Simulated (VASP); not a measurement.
NaH: single point with PBE

The system is NaH.

```
Na H
1.0
     0.00000    2.44000    2.44000
     2.44000    0.00000    2.44000
     2.44000    2.44000    0.00000
Na H
1 1
Direct
  0.98740 0.00137 0.00601
  0.50056 0.49842 0.50487
```

| Property | Result |
| --- | --- |
| Program | VASP 6.6.1 |
| Task | single point |
| Functional | PBE |
| Potentials or basis | VASP PAW PBE potentials, release 64 (Na_pv, H) |
| Cutoff | 520 eV |
| k mesh | 13 × 13 × 13 |
| Occupations | methfessel-paxton, width 0.05 eV |
| Spin | no spin polarisation |

```
Pressure               : -0.7 GPa
Largest force          : 0.031 eV/Å
Band gap on the k mesh : 3.86 eV (least direct gap 4.62 eV)
```

Forces on the atoms (eV/Å):
```
Na  -0.008  0.023  0.019
H    0.008 -0.023 -0.019
```

Levels at points of the mesh, in eV from the valence-band top:
| k point | band 2 | band 3 | band 4 | band 5 | band 6 | band 7 |
| --- | --- | --- | --- | --- | --- | --- |
| (0.00, 0.00, 0.00) | -22.12 | -22.12 | -3.50 | 10.20 | 15.41 | 15.42 |

It took 5.8 min on 1 thread of Oxide Virtual Turin-like Processor, on a shared host, peak memory 0.38 GiB.

A k mesh can miss the band edges. As with any semilocal functional, this PBE gap is likely too small.
